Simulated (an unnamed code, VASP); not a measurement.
**One calculation of Zn2SnO3, two programs**

```
CELL_PARAMETERS angstrom
4.07294 0.00000 0.00000
-2.03647 3.52727 0.00000
0.00000 0.00000 9.35820
ATOMIC_POSITIONS crystal
Zn 0.33333 0.66667 0.00000
Zn 0.66667 0.33333 0.00000
Sn 0.00000 0.00000 0.50000
O 0.00000 0.00000 0.00000
O 0.00000 0.00000 0.30133
O 0.00000 0.00000 0.69867
```

Alike in both runs: functional PBE; k mesh 6 × 6 × 2; occupations gaussian, width 0.1 eV; no spin polarisation.

The unnamed code relaxed the structure, and its values are those at the end. VASP's run is a single point on that final structure, the one shown.

|  | VASP | unnamed code |
| --- | --- | --- |
| version | VASP 6.6.1 | unnamed code |
| potentials or method | VASP PAW PBE potentials, release 64 (Zn, Sn_d, O_h) | scalar-relativistic, plane waves, PAW |
| plane-wave cutoff (eV) | 1340 | 420 |
| valence electrons in the cell | 56 | 56 |

|  | VASP | unnamed code | unnamed code less VASP |
| --- | --- | --- | --- |
| gap on the k mesh at the Fermi level (eV) | none | none | - |
| pressure (GPa) | 0.2 | 0.1 | -0.07 |
| rms of the force components (eV/Å) | 0.009 | 0.003 | -0.0057 |

A gap of «none» marks a metal or a gap that the smearing closes.

How long it took:

- unnamed code: 45 s of wall time on 1 thread of an Arm Neoverse V1, started by `dft run input.yaml --threads 1 --pin off --max-ram 2560MiB --backend cpu --events-out ev --progress --plain --runs-dir out`.

Each run was timed once on a shared host, so it is rough. The unnamed code's time covers its whole relaxation, of 8 steps. The unnamed code was a development build.
